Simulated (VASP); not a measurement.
## Zr3AlN4: single point with r2SCAN

Zr3AlN4:

```
CELL_PARAMETERS angstrom
3.21491 0.00000 0.00000
0.00000 3.21491 0.00000
0.00000 0.00000 8.97645
ATOMIC_POSITIONS crystal
Zr 0.50000 0.50000 0.75135
Zr 0.00000 0.00000 0.50000
Zr 0.50000 0.50000 0.24865
Al 0.00000 0.00000 0.00000
N 0.00000 0.00000 0.22513
N 0.50000 0.50000 0.00000
N 0.00000 0.00000 0.77487
N 0.50000 0.50000 0.50000
```

```json
{"Program": "VASP 6.6.1", "Task": "single point", "Functional": "r2SCAN", "Potentials or basis": "VASP PAW PBE potentials, release 64 (Zr_sv, Al, N)", "Cutoff": "660 eV", "k mesh": "6 × 6 × 2", "Occupations": "gaussian, width 0.1 eV", "Spin": "no spin polarisation"}
```

- Pressure: -5.4 GPa
- Largest force: 0.133 eV/Å
- Band gap on the k mesh: zero (an odd number of electrons rules out a gap without spin polarisation)

Forces in eV/Å, atoms in the order of the input:
```
Zr   0.000  0.000  0.031
Zr   0.000  0.000  0.000
Zr   0.000  0.000 -0.031
Al   0.000  0.000  0.000
N    0.000  0.000 -0.133
N    0.000  0.000  0.000
N    0.000  0.000  0.133
N    0.000  0.000  0.000
```

Stress tensor (GPa, compression positive):
```
-5.44  0.00  0.00
 0.00 -5.44  0.00
 0.00  0.00 -5.36
```

Levels at points of the mesh, in eV from the Fermi level:
```tsv
k point	band 27	band 28	band 29	band 30	band 31	band 32	band 33	band 34
(0.00, 0.00, 0.00)	-2.72	-2.67	-2.67	-2.35	-1.16	0.02	0.02	1.13
(0.50, 0.00, 0.00)	-4.06	-3.42	1.34	1.78	1.96	2.07	2.18	2.57
(0.50, 0.50, 0.00)	-3.50	-3.20	-3.20	-3.09	1.38	1.38	1.97	3.18
(0.00, 0.00, 0.50)	-3.38	-2.86	-2.86	-2.45	-1.06	0.51	0.51	1.87
(0.50, 0.00, 0.50)	-3.97	-3.46	1.10	1.34	2.14	2.41	2.66	2.71
(0.50, 0.50, 0.50)	-4.20	-4.18	-2.17	-2.17	0.30	0.30	2.96	3.82
```

Wall time 5.6 min on 1 thread of Intel Xeon 8481C (shared host), peak memory 0.3 GiB.

Caveat: the cell stands under tension; the PAW data sets were made with another functional, which shifts forces and pressure a little; an odd number of electrons without spin polarisation forces a metal; a magnetic or distorted state may lie lower.
